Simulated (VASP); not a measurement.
# CdSe (P6_3mc) in VASP: vibrations by perturbation theory with PBEsol

Aim: the vibrations by perturbation theory of CdSe with PBEsol.

All numbers are computed with VASP 6.6.1; they aren't measurements. Logs are shortened: lines on timing, memory, paths and dates and some standing lists are left out, and cuts for length are marked.

## (1) The cell of the first run

The structure is hexagonal, space group P6_3mc (No. 186). The conventional cell has a = 4.322 Å, b = 4.322 Å, c = 7.057 Å, α = 90.00°, β = 90.00°, γ = 120.00°. Within 3.5 Å of Cd (site symmetry 3m) lie 4 Se at 2.65 Å. Se (site symmetry 3m) has 4 Cd at 2.65 Å within 3.5 Å.

## (2) Vibrations by perturbation theory, PBEsol (28.55 Å³/atom)

Contents of INCAR:

```
SYSTEM = CdSe
PREC     = Accurate       ! precision mode
ENCUT    = 520            ! plane-wave cutoff, eV
EDIFF    = 1E-8           ! SCF threshold, eV
ISMEAR   = 0              ! smearing method
SIGMA    = 0.01           ! smearing width, eV
LREAL    = .FALSE.        ! projectors in reciprocal space
LASPH    = .TRUE.         ! aspherical terms in the spheres
NELM     = 80             ! most SCF steps
ALGO     = Normal         ! electronic algorithm
ISIF     = 2              ! what is computed and relaxed
LWAVE    = .FALSE.        ! write WAVECAR
LCHARG   = .FALSE.        ! write CHGCAR
GGA      = PS             ! functional
NBANDS   = 26             ! bands
IBRION   = 8              ! ionic algorithm
NSW      = 1              ! ionic steps
```

Contents of KPOINTS:

```
Automatic mesh
0
G
  6 6 4
  0 0 0
```

Contents of POSCAR:

```
CdSe
1.0
    4.3224747855      0.0000000000      0.0000000000
   -2.1612373928      3.7433729715      0.0000000000
    0.0000000000      0.0000000000      7.0569153530
Cd Se
2 2
Direct
    0.3333333333      0.6666666667      0.0046938401
    0.6666666667      0.3333333333      0.5046938401
    0.3333333333      0.6666666667      0.3803061599
    0.6666666667      0.3333333333      0.8803061599
```

Potentials or basis: VASP PAW PBE potentials, release 64 (Cd, Se).

Started as:

```sh
$ cat potpaw_PBE.64/Cd/POTCAR potpaw_PBE.64/Se/POTCAR > POTCAR
$ mpirun -np 1 vasp_std > vasp.out
```

OUTCAR:

```text
SYSTEM = CdSe
   PREC = Accurate
   ENCUT = 520
   EDIFF = 1E-8
   ISMEAR = 0
   LREAL = .FALSE.
   LASPH = .TRUE.
   NELM = 80
   ISIF = 2
   GGA = PS
   IBRION = 8
   NSW = 1

 ion  position               nearest neighbor table
   1  0.333  0.667  0.005-   4 2.65   4 2.65   4 2.65   3 2.65
   2  0.667  0.333  0.505-   3 2.65   3 2.65   3 2.65   4 2.65
   3  0.333  0.667  0.380-   2 2.65   2 2.65   2 2.65   1 2.65
   4  0.667  0.333  0.880-   1 2.65   1 2.65   1 2.65   2 2.65

  LATTYP: Found a hexagonal cell.
 ALAT       =     4.3224747855
 C/A-ratio  =     1.6326099522

  Lattice vectors:

 A1 = (   4.3224747855,   0.0000000000,   0.0000000000)
 A2 = (  -2.1612373928,   3.7433729715,   0.0000000000)
 A3 = (   0.0000000000,   0.0000000000,   7.0569153530)

Analysis of symmetry for initial positions (statically):
=====================================================================
 Subroutine PRICEL returns:
 Original cell was already a primitive cell.

 Routine SETGRP: Setting up the symmetry group for a
 hexagonal supercell.

 Subroutine GETGRP returns: Found 12 space group operations
 (whereof  6 operations were pure point group operations)
 out of a pool of 24 trial point group operations.

The static configuration has the point symmetry C_3v.
 The point group associated with its full space group is C_6v.

Analysis of symmetry for dynamics (positions and initial velocities):
=====================================================================
 Subroutine PRICEL returns:
 Original cell was already a primitive cell.

 Routine SETGRP: Setting up the symmetry group for a
 hexagonal supercell.

 Subroutine GETGRP returns: Found 12 space group operations
[... 797 lines left out ...]

  FREE ENERGIE OF THE ION-ELECTRON SYSTEM (eV)
  ---------------------------------------------------
  free  energy   TOTEN  =       -12.3463779960 eV

  energy  without entropy=      -12.3463779960  energy(sigma->0) =      -12.34637800

[... ionic steps 2 to 9 ...]

--------------------------------------- Ionic step       10  -------------------------------------------

------------------------ aborting loop because EDIFF is reached ----------------------------------------

[... ionic steps 11 to 11 ...]

--------------------------------------- Ionic step       12  -------------------------------------------

 Free energy of the ion-electron system (eV)
  ---------------------------------------------------
  ---------------------------------------------------
  free energy    TOTEN  =        -0.09721402 eV

  energy without entropy =       -0.09721402

------------------------ aborting loop because EDIFF is reached ----------------------------------------

 INTERNAL STRAIN TENSOR  FOR ION    3  DIRECTION 3   (eV/Angst):
 -----------------------------------------------------------------------------
     3.48800 -0.00000  0.00000
    -0.00000  3.48800 -0.00000
     0.00000 -0.00000 -6.66284

 INTERNAL STRAIN TENSOR FOR ION    4 for displacements in x,y,z  (eV/Angst):
          X           Y           Z          XY          YZ          ZX
  --------------------------------------------------------------------------------
  x    -0.00000     0.00000    -0.00000     5.97139    -0.00000     3.67671
  y     5.97139    -5.97139    -0.00000     0.00000     3.31013    -0.00000
  z     3.48800     3.48800    -6.66284    -0.00000     0.00000    -0.00000

 SECOND DERIVATIVES (NOT SYMMETRIZED)
 ------------------------------------
               1X          1Y          1Z          2X          2Y          2Z          3X          3Y          3Z          4X          4Y          4Z
  1X    -4.570378    0.000000   -0.000000   -0.173638    0.000000    0.000000    0.097118   -0.000000   -0.000000    4.646897   -0.000000   -0.000000
  1Y     0.000000   -4.570378    0.000000    0.000000   -0.173638    0.000000   -0.000000    0.097118    0.000000   -0.000000    4.646897    0.000000
  1Z     0.000000    0.000000   -5.754607    0.000000    0.000000    1.266609   -0.000000    0.000000    3.352153   -0.000000    0.000000    1.135846
  2X    -0.173638    0.000000    0.000000   -4.570378    0.000000   -0.000000    4.646897   -0.000000    0.000000    0.097118   -0.000000    0.000000
  2Y     0.000000   -0.173638   -0.000000    0.000000   -4.570378   -0.000000   -0.000000    4.646897   -0.000000   -0.000000    0.097118   -0.000000
  2Z    -0.000000    0.000000    1.266609    0.000000   -0.000000   -5.754607    0.000000   -0.000000    1.135846    0.000000    0.000000    3.352153
  3X     0.107833   -0.000000    0.000000    4.657416   -0.000000    0.000000   -5.156551    0.000000    0.000000    0.391302   -0.000000    0.000000
  3Y    -0.000000    0.107833    0.000000   -0.000000    4.657416    0.000000    0.000000   -5.156551    0.000000   -0.000000    0.391302    0.000000
  3Z     0.000000   -0.000000    3.359756   -0.000000    0.000000    1.157644   -0.000000    0.000000   -6.669194    0.000000    0.000000    2.151795
  4X     4.657416   -0.000000   -0.000000    0.107833   -0.000000    0.000000    0.391302   -0.000000   -0.000000   -5.156551    0.000000   -0.000000
  4Y    -0.000000    4.657416    0.000000   -0.000000    0.107833   -0.000000   -0.000000    0.391302   -0.000000    0.000000   -5.156551   -0.000000
  4Z     0.000000    0.000000    1.157644    0.000000    0.000000    3.359756   -0.000000    0.000000    2.151795    0.000000    0.000000   -6.669194

 Eigenvectors and eigenvalues of the dynamical matrix
 ----------------------------------------------------

   1 f  =    5.440138 THz    34.181397 2PiTHz  181.463482 cm-1    22.498594 meV
             X         Y         Z           dx          dy          dz
     -0.000000  2.495582  0.033124    -0.000000   -0.000000    0.262576
      2.161237  1.247791  3.561582     0.000000    0.000000   -0.262576
     -0.000000  2.495582  2.683788    -0.000000   -0.000000   -0.656547
      2.161237  1.247791  6.212246     0.000000    0.000000    0.656547
[... 71 lines left out ...]
  12 f/i=    0.007827 THz     0.049178 2PiTHz    0.261076 cm-1     0.032369 meV
             X         Y         Z           dx          dy          dz
     -0.000000  2.495582  0.033124    -0.000000    0.000000    0.542669
      2.161237  1.247791  3.561582    -0.000000    0.000000    0.542669
     -0.000000  2.495582  2.683788    -0.000000    0.000000    0.453332
      2.161237  1.247791  6.212246    -0.000000    0.000000    0.453332

--------------------------------------------------------------------------------------------------------

 ELASTIC MODULI CONTR FROM IONIC RELAXATION (kBar)
 Direction    XX          YY          ZZ          XY          YZ          ZX
 --------------------------------------------------------------------------------
 XX        -256.4890    104.8847    144.8114      0.0000      0.0000      0.0000
 YY         104.8847   -256.4890    144.8114      0.0000     -0.0000     -0.0000
 ZZ         144.8114    144.8114   -276.6461     -0.0000     -0.0000      0.0000
 XY           0.0000      0.0000     -0.0000   -180.6868      0.0000      0.0000
 YZ           0.0000     -0.0000     -0.0000      0.0000    -70.3291      0.0000
 ZX           0.0000     -0.0000      0.0000      0.0000      0.0000    -76.0452
 --------------------------------------------------------------------------------
```

OSZICAR:

```text
N       E                     dE             d eps       ncg     rms          rms(c)
DAV:   1     0.241107861124E+03    0.24111E+03   -0.17214E+04  1092   0.125E+03
DAV:   2    -0.419321899381E-01   -0.24115E+03   -0.23454E+03  1194   0.310E+02
[... 73 lines left out ...]
RMM:   6    -0.972124557332E-01    0.66497E-05    0.42667E-07  2054   0.203E-03    0.118E-03
RMM:   7    -0.972141971012E-01   -0.17414E-05   -0.30880E-07  2068   0.700E-04    0.277E-04
RMM:   8    -0.972140488711E-01    0.14823E-06   -0.13049E-07  2086   0.237E-04    0.852E-05
RMM:   9    -0.972140091275E-01    0.39744E-07   -0.37816E-08  2052   0.107E-04    0.243E-05
RMM:  10    -0.972140227651E-01   -0.13638E-07   -0.24611E-09  2130   0.381E-05    0.575E-06
RMM:  11    -0.972140169256E-01    0.58395E-08    0.12303E-08  2120   0.160E-05    0.281E-06
 Linear response finished
```

It took 12 min on 1 thread of Intel Xeon Platinum 8259CL at 2.50GHz (Skylake/Cascade Lake), shared host; peak memory 0.6 GiB.

What came out:

```yaml
Highest_phonon_frequency_at_Γ_LO-TO_splitting_left_out: 181 cm⁻¹
```

Phonon frequencies in cm⁻¹ (negative: imaginary):
| q point | frequencies |
| --- | --- |
| (0.000, 0.000, 0.000) | 0 0 0 33 33 120 163 167 167 169 169 181 |

Caveat: the PAW data sets were made with another functional, which shifts forces and pressure a little.
